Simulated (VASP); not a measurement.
Runs of VASP 6.6.1 on VO2. The structure is that of space group P4_2/mnm (No. 136), or close to it. The cells are those of the table. 

```csv
cell,gap on the mesh (eV),pressure (GPa),moment (μB),largest force (eV/Å)
"a = 4.453, b = 4.453, c = 2.820 Å, 6 atoms",none,11.2,(b),0.86
"a = 4.545, b = 4.545, c = 2.879 Å, 6 atoms",none,-5.4,(a),0.42
"a = 4.590, b = 4.590, c = 2.907 Å, 6 atoms",none,-11.9,1.98,0.24
"a = 4.633, b = 4.633, c = 2.934 Å, 6 atoms",none,-17.4,1.99,0.07
"a = 4.500, b = 4.500, c = 2.850 Å, 6 atoms",none,2.3,1.96,0.63
```

Alike in all rows: task single point; level PBEsol; potentials or basis VASP PAW PBE potentials, release 64 (V_sv, O); spin collinear, ferromagnetic start; k mesh 6 × 6 × 9; cutoff (eV) 600; smearing fermi-dirac 0.1 eV.

Fill in the values left out.

(a) 1.97; (b) 1.92.

Caveats: the PAW data sets were made with another functional, which shifts forces and pressure a little; semilocal functionals often make such compounds metallic where correlation or magnetic order opens a gap, which also shifts bond lengths; the cell stands under pressure (at least some runs); the stress differs along the axes, from -9 to -4 GPa (at least some runs); the stress differs along the axes, from -16 to -10 GPa (at least some runs); the stress differs along the axes, from -22 to -15 GPa (at least some runs).

A gap of «none» marks levels without a gap at the run's occupations.

Time and hardware: 5 timed runs behind this (PBEsol single point; inputs of 6 atoms) needed 2.1 to 5.7 min of wall time each (median 2.6 min), on one MPI rank of various AMD EPYC processors. Launch command: `mpirun -np 1 vasp_std > vasp.out`. The hosts were shared with other jobs, which can slow a run.
